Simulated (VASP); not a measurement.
Input of a VASP 6.6.1 run:

File INCAR:

```
SYSTEM = Cr3Cd
PREC = Accurate
ENCUT = 600
EDIFF = 1E-6
ISMEAR = 0
SIGMA = 0.1
LREAL = .FALSE.
LASPH = .TRUE.
NELM = 100
ALGO = Normal
ISIF = 3
LWAVE = .FALSE.
LCHARG = .FALSE.
GGA = PE
IBRION = 2
NSW = 90
EDIFFG = -0.04
```

The input KPOINTS:

```
regular mesh
0
G
  4 4 4
  0 0 0
```

The input POSCAR:

```
Cr3Cd
1.0
    3.8639997262      0.0000000000      0.0000000000
    0.0000000000      3.8639997262      0.0000000000
    0.0000000000      0.0000000000      3.8639997262
Cr Cd
3 1
Direct
    0.0000000000      0.5000000000      0.5000000000
    0.5000000000      0.0000000000      0.5000000000
    0.5000000000      0.5000000000      0.0000000000
    0.0000000000      0.0000000000      0.0000000000
```

Potentials or basis: VASP PAW PBE potentials, release 64 (Cr_pv, Cd).

Command:

```bash
$ cat potpaw_PBE.64/Cr_pv/POTCAR potpaw_PBE.64/Cd/POTCAR > POTCAR
$ mpirun -np 1 vasp_std > vasp.out
```

(1) Estimate the space group after relaxing (to 0.1 Å).

(2) Estimate the relaxed volume.

(3) Predict the band gap on the k mesh.

(4) Predict the relaxed cell.

## Answers

(1) Pm-3m (No. 221).

(2) 13.60 Å³/atom.

(3) zero (bands 24 and 25 overlap by 1.06 eV).

(4) a = 3.789 Å, b = 3.789 Å, c = 3.789 Å, α = 90.00°, β = 90.00°, γ = 90.00°.

Caveat: the k points lie up to 0.41 Å⁻¹ apart in the final cell, too coarse for converged energies and pressures of a metal; the run has no spin polarisation.

Timing: the PBE cell relaxation behind this (4 atoms in its input) needed 32 s on one MPI rank of virtual AMD Turin. The host was shared with other jobs, which can slow a run.
